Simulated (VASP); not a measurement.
**CoSn2: single point with PBEsol**

Crystal: CoSn2.

```
Co Sn
1.0
    -3.14837    3.14837    2.70687
     3.14837   -3.14837    2.70687
     3.14837    3.14837   -2.70687
Co Sn
2 4
Direct
  0.25000 0.25000 0.00000
  0.75000 0.75000 0.00000
  0.66640 0.16640 0.83280
  0.16640 0.33360 0.50000
  0.33360 0.83360 0.16720
  0.83360 0.66640 0.50000
```

```json
{"Program": "VASP 6.6.1", "Task": "single point", "Functional": "PBEsol", "Potentials or basis": "VASP PAW PBE potentials, release 64 (Co, Sn_d)", "Cutoff": "520 eV", "k mesh": "8 × 8 × 8", "Occupations": "gaussian, width 0.1 eV", "Spin": "no spin polarisation"}
```

| Quantity | Value |
| --- | --- |
| Pressure | -1.0 GPa |
| Largest force | 0.007 eV/Å |
| Band gap on the k mesh | zero (bands 37 and 38 overlap by 1.62 eV) |

Forces on the atoms (eV/Å):
```
Co   0.000  0.000  0.000
Co   0.000  0.000  0.000
Sn   0.005  0.005  0.000
Sn  -0.005  0.005  0.000
Sn  -0.005 -0.005  0.000
Sn   0.005 -0.005  0.000
```

Levels at points of the mesh, in eV from the Fermi level:
| k point | band 33 | band 34 | band 35 | band 36 | band 37 | band 38 | band 39 | band 40 | band 41 | band 42 |
| --- | --- | --- | --- | --- | --- | --- | --- | --- | --- | --- |
| (0.00, 0.00, 0.00) | -1.92 | -1.32 | -1.13 | -1.06 | -0.58 | -0.58 | 0.42 | 0.49 | 0.49 | 0.67 |
| (0.50, 0.00, 0.00) | -1.02 | -1.02 | -0.71 | -0.71 | 0.22 | 0.22 | 1.95 | 1.95 | 3.29 | 3.29 |
| (0.50, 0.50, 0.00) | -1.40 | -1.11 | -1.07 | -0.70 | -0.58 | 0.72 | 0.84 | 1.40 | 2.92 | 3.71 |
| (0.50, 0.50, 0.50) | -0.86 | -0.69 | -0.69 | 0.23 | 0.27 | 1.65 | 2.67 | 2.71 | 2.71 | 2.94 |

It took 5.1 min on 1 thread of AMD EPYC 9R45 96-Core Processor (Zen 5), on a shared host, peak memory 0.36 GiB.

Caveat: the PAW data sets were made with another functional, which shifts forces and pressure a little; spin-orbit coupling is left out, which moves the levels of the heavy elements; the run has no spin polarisation. Spin polarisation is off, so any magnetic state and its effect on volume and gap are missing.
